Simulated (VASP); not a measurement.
Set up this calculation in VASP 6.6.1, as the native input.

| Property | Result |
| --- | --- |
| Task | single point |
| Functional | PBEsol |
| Potentials or basis | VASP PAW PBE potentials, release 64 (Fe, Pt) |
| Cutoff | 520 eV |
| k mesh | 18 × 18 × 14 |
| Occupations | gaussian, width 0.15 eV |
| Spin | collinear spin, ferromagnetic start |
| Starting moments | [3.25, 0.45] μB |
| Dipole correction | no |
| Further INCAR settings | ALGO = Normal; EDIFF = 1e-06; NBANDS = 20 |

The structure of FePt lies in POSCAR:

```
FePt
1.0
    2.9393863209      0.0000000000      0.0000000000
    0.0000000000      2.9393863209      0.0000000000
    0.0000000000      0.0000000000      3.4040000000
Fe Pt
1 1
Direct
    0.5000000000      0.5000000000      0.5000000000
    0.0000000000      0.0000000000      0.0000000000
```

This cell differs from its parent crystal: strain +0.080 along x and y, -0.080 along z.

One way to write it, as run:

INCAR

```
ALGO = Normal
EDIFF = 1E-6
ENCUT = 520
GGA = PS
ISIF = 2
ISMEAR = 0
ISPIN = 2
LASPH = T
LCHARG = T
LELF = T
LMAXMIX = 4
LORBIT = 11
LREAL = F
LVHAR = T
LWAVE = F
MAGMOM = 3.25 0.45
NBANDS = 20
NELM = 150
PREC = Accurate
SIGMA = 0.15
```

KPOINTS

```
k-points
0
Gamma
  18 18 14
```

Potentials or basis: VASP PAW PBE potentials, release 64 (Fe, Pt).

The run is started by

```sh
$ cat potpaw_PBE.64/Fe/POTCAR potpaw_PBE.64/Pt/POTCAR > POTCAR
$ mpirun -np 1 vasp_std > vasp.out
```

Results of the run:

```yaml
Pressure: -15.2 GPa
Net_moment: 3.54 μB per cell
Site_moments: Fe +3.08; Pt +0.41 μB
Valence_electrons_inside_the_program's_atomic_spheres: Fe 6.88; Pt 9.25
```

Caveat: the cell differs from its parent crystal (strain +0.080 along x and y, -0.080 along z); the stress differs along the axes, from -20 to -6 GPa; the PAW data sets were made with another functional, which shifts forces and pressure a little.

It took 10 min on 1 thread of Intel Xeon 8481C (shared host), peak memory 0.49 GiB.
